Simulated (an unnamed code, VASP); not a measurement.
# One calculation of Ir, two programs

```
CELL_PARAMETERS angstrom
2.55283 0.00000 0.00000
0.00000 2.55283 0.00000
0.00000 0.00000 2.55283
ATOMIC_POSITIONS crystal
Ir 0.00000 0.00000 0.00000
```

Alike in both runs: functional r2SCAN; k mesh 13 × 13 × 13; occupations fermi-dirac, width 0.05 eV; collinear spin.

The unnamed code relaxed the structure, and its values are those at the end. VASP's run is a single point on that final structure, the one shown.

|  | VASP | unnamed code |
| --- | --- | --- |
| version | VASP 6.6.1 | unnamed code |
| potentials or method | VASP PAW PBE potentials, release 64 (Ir_sv_GW) | plane waves (500 eV) with PAW, scalar-relativistic |
| plane-wave cutoff (eV) | 620 | 500 |
| valence electrons in the cell | 17 | 17 |

|  | VASP | unnamed code | unnamed code less VASP |
| --- | --- | --- | --- |
| pressure (GPa) | -0.7 | 0.0 | +0.76 |
| net moment per atom (μB) | 0.00 | 0.00 | 0.000 |

VASP's potentials were made for PBE, not for r2SCAN. The functional is the same, so the differences come from potentials, cutoffs and numerics. The unnamed code's warnings: seeded moment not kept.

Spin-orbit coupling is off throughout.

Time and hardware:

- unnamed code: 46 s of wall time on 2 threads of an Arm Neoverse N1, started by `dft run input.yaml --threads 2 --pin off --max-ram 6144MiB --backend cpu --events-out ev --progress --plain --runs-dir out`.

Each run was timed once on a host shared with other jobs, which can slow it. The unnamed code's time covers its whole relaxation, of 6 steps. The unnamed code was a development build.
